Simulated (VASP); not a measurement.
Set up this calculation in VASP 6.6.1, as the native input.

| Property | Result |
| --- | --- |
| Task | relaxation of cell and atoms |
| Functional | LDA |
| Potentials or basis | VASP PAW LDA potentials, release 64 (Si, C) |
| Cutoff | 600 eV |
| k mesh | 9 × 9 × 4 |
| Occupations | gaussian, width 0.1 eV |
| Spin | no spin polarisation |
| Dipole correction | no |
| Further INCAR settings | ALGO = Normal; EDIFF = 1e-07; IBRION = 2; EDIFFG = -0.05; NSW = 100; ISIF = 3 |

The structure of SiC lies in POSCAR:

```
SiC
1.0
    3.0760000000      0.0000000000      0.0000000000
   -1.5380000000      2.6638941420      0.0000000000
    0.0000000000      0.0000000000      5.0480000000
Si C
2 2
Direct
    0.3333333333      0.6666666667      0.0000000000
    0.6666666667      0.3333333333      0.5000000000
    0.3333333333      0.6666666667      0.3850000000
    0.6666666667      0.3333333333      0.8850000000
```

These files were run (other wordings do the same):

INCAR

```
  PREC = Accurate
  ENCUT = 600
  EDIFF = 1E-7
  ISMEAR = 0
  SIGMA = 0.1
  LREAL = False
  LASPH = True
  NELM = 120
  ALGO = Normal
  ISIF = 3
  LWAVE = False
  LCHARG = False
  GGA = CA
  IBRION = 2
  NSW = 100
  EDIFFG = -0.05
  GGA_COMPAT = False
  NELMIN = 4
```

KPOINTS

```
Automatic mesh
0
Gamma
  9 9 4
```

Potentials or basis: VASP PAW LDA potentials, release 64 (Si, C).

Launch:

```console
$ cat potpaw_LDA.64/Si/POTCAR potpaw_LDA.64/C/POTCAR > POTCAR
$ mpirun -np 1 vasp_std > vasp.out
```

It gave:

- Relaxed volume: 10.15 Å³/atom
- Relaxed cell: a = 3.055 Å, b = 3.055 Å, c = 5.021 Å, α = 90.00°, β = 90.00°, γ = 120.00°
- Space group after relaxing (to 0.1 Å): P6_3mc (No. 186)
- Energy gained by relaxing: 11.1 meV/atom
- Ionic steps: 5
- Pressure after relaxing: 0.2 GPa
- Largest force after relaxing: 0.013 eV/Å
- Band gap on the k mesh: 2.10 eV (least direct gap 3.95 eV)

It took 100 s on 1 thread of Intel Xeon 8481C, on a shared host, peak memory 0.16 GiB.
